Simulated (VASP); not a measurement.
Here is a VASP 6.6.1 calculation.

Contents of POSCAR:

```
Ga2AsP
1.0
    1.9655820903      1.1348293448      6.4158624719
   -1.9655820903      1.1348293448      6.4158624719
    0.0000000000     -2.2696586996      6.4158624719
Ga P As
2 1 1
Direct
    0.9975772520      0.9975772520      0.9975772520
    0.5024866545      0.5024866545      0.5024866545
    0.6250224873      0.6250224873      0.6250224873
    0.1249135898      0.1249135898      0.1249135898
```

INCAR.step1

```
SYSTEM = Ga2AsP
PREC = Accurate ; ENCUT = 550
ISMEAR = 0 ; SIGMA = 0.01
LREAL = .FALSE. ; LASPH = .TRUE.
NELM = 120 ; NBANDS = 26
GGA = PE ; ALGO = Normal
EDIFF = 1E-5 ; LWAVE = .TRUE.
LCHARG = .FALSE. ; GGA_COMPAT = .FALSE.
```

Contents of INCAR.step2:

```
SYSTEM = Ga2AsP
PREC = Accurate ; ENCUT = 550
EDIFF = 1E-6 ; ISMEAR = 0
SIGMA = 0.01 ; LREAL = .FALSE.
LASPH = .TRUE. ; NELM = 120
ALGO = Normal ; ISIF = 2
LWAVE = .FALSE. ; LCHARG = .FALSE.
METAGGA = R2SCAN ; LMIXTAU = .TRUE.
NBANDS = 26 ; ISTART = 1
GGA_COMPAT = .FALSE.
```

KPOINTS

```
Automatic mesh
0
G
  4 4 4
  0 0 0
```

Potentials or basis: VASP PAW PBE potentials, release 64 (Ga_d, P, As).

Command:

```console
$ cat potpaw_PBE.64/Ga_d/POTCAR potpaw_PBE.64/P/POTCAR potpaw_PBE.64/As/POTCAR > POTCAR
$ cp INCAR.step1 INCAR
$ mpirun -np 1 vasp_std > vasp.out
$ cp INCAR.step2 INCAR
$ mpirun -np 1 vasp_std > vasp.out
```

Q: Predict the largest force.

A: 0.016 eV/Å.

Q: Estimate the band gap on the k mesh.

A: 1.44 eV.

Q: Predict the pressure.

A: 0.2 GPa.

Forces in eV/Å, atoms in the order of the input:
```
Ga   0.000  0.000  0.010
Ga   0.000  0.000 -0.001
P    0.000  0.000  0.007
As   0.000  0.000 -0.016
```

Caveat: the k points lie up to 0.47 Å⁻¹ apart; the PAW data sets were made with another functional, which shifts forces and pressure a little. A k mesh can miss the band edges.

Cost: the r2SCAN single point behind this (4 atoms in its input) took 4.3 min of wall time on one MPI rank of Intel Xeon (Emerald Rapids). The host was shared with other jobs, which can slow a run.
